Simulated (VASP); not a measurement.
Wanted: the native input for a VASP 6.6.1 run.

```
Task                   : single point
Functional             : PBE
Dispersion             : D3(BJ)
Potentials or basis    : VASP PAW PBE potentials, release 64 (Ga_d, N)
Cutoff                 : 520 eV
k mesh                 : 9 × 9 × 1
Occupations            : gaussian, width 0.05 eV
Spin                   : no spin polarisation
Dipole correction      : yes
Further INCAR settings : ALGO = Normal; EDIFF = 1e-06; NBANDS = 26; NELMDL = -8
```

The structure of GaN lies in POSCAR:

```
GaN
1.0
    3.2065728684      0.0000000000      0.0000000000
   -1.6032864342      2.7769735631      0.0000000000
    0.0000000000      0.0000000000     17.5000000000
Ga N
2 2
Direct
    0.3333333333      0.6666666667      0.2571428571
    0.3333333333      0.6666666667      0.5257142857
    0.6666666667      0.3333333333      0.2571428571
    0.6666666667      0.3333333333      0.5257142857
```

These files were run (other wordings do the same):

INCAR

```
  PREC = Accurate
  ENCUT = 520
  EDIFF = 1E-6
  ISMEAR = 0
  SIGMA = 0.05
  LREAL = False
  LASPH = True
  NELM = 120
  ALGO = Normal
  ISIF = 2
  LWAVE = False
  LCHARG = False
  LDIPOL = True
  IDIPOL = 3
  DIPOL = 0.5 0.5 0.391
  GGA = PE
  IVDW = 12
  NBANDS = 26
  GGA_COMPAT = False
  NELMDL = -8
```

KPOINTS

```
regular mesh
0
Gamma
  9 9 1
```

Potentials or basis: VASP PAW PBE potentials, release 64 (Ga_d, N).

The run is started by

```bash
$ cat potpaw_PBE.64/Ga_d/POTCAR potpaw_PBE.64/N/POTCAR > POTCAR
$ mpirun -np 1 vasp_std > vasp.out
```

Results of the run:

```
Largest force              : 0.044 eV/Å
Band gap on the k mesh     : 1.89 eV (least direct gap 2.23 eV)
Dispersion energy per atom : -0.108 eV
```

Run time: 2.2 min on 1 thread of Intel(R) Xeon(R) Processor (Emerald Rapids), with other jobs on the host, peak memory 0.27 GiB.
